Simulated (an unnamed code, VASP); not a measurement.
One calculation of MgO, two programs

```
CELL_PARAMETERS angstrom
3.30779 0.00000 0.00000
-1.65389 2.86463 0.00000
0.00000 0.00000 4.98288
ATOMIC_POSITIONS crystal
Mg 0.66667 0.33333 0.50216
Mg 0.33333 0.66667 0.00216
O 0.66667 0.33333 0.90244
O 0.33333 0.66667 0.40244
```

Alike in both runs: task single point; functional PBE-based screened hybrid with a share of 0.25 of exact exchange and HFSCREEN = 0.4; k mesh 5 × 5 × 3; occupations fermi-dirac, width 0.05 eV; no spin polarisation.

```csv
,VASP,unnamed code
version,VASP 6.6.1,unnamed code
potentials or method,"VASP PAW PBE potentials, release 64 (Mg, O)",unnamed-code PAW
plane-wave cutoff (eV),520,420
valence electrons in the cell,16,32
```

VASP gave:

- gap on the k mesh at the Fermi level (eV): 4.60
- least direct gap on the mesh (eV): 4.60
- pressure (GPa): -0.4
- traceless stress, the component that is largest in VASP (GPa): 0.35
- rms of the force components (eV/Å): 0.018

Which values does the unnamed code return?

gap on the k mesh at the Fermi level (eV): 4.63; least direct gap on the mesh (eV): 4.63; pressure (GPa): -0.3; traceless stress, the component that is largest in VASP (GPa): 0.34; rms of the force components (eV/Å): 0.019.

VASP's potentials were made for PBE, not for PBE-based screened hybrid. Atom by atom the forces differ by 0.001 eV/Å (rms over components). VASP's potentials hold 16 valence electrons a cell and the unnamed code's 32, so a difference there can come from the potentials and not from the codes.

The k mesh is coarse, so the values compare programs but aren't converged. Noted on the unnamed code's run: odd divisions of the mesh miss points on the zone boundary, where band edges often lie, so the gap on the mesh can be too wide.

Run times:

- unnamed code: 16 s of wall time on 2 threads of an Intel Xeon at 2.7 GHz, started by `dft run input.yaml --threads 2 --pin off --max-ram 5632MiB --backend cpu --events-out ev --progress --plain --runs-dir out`.

Each run was timed once on a host shared with other jobs, which can slow it. A time includes anything else that the run computed. The unnamed code was a development build.
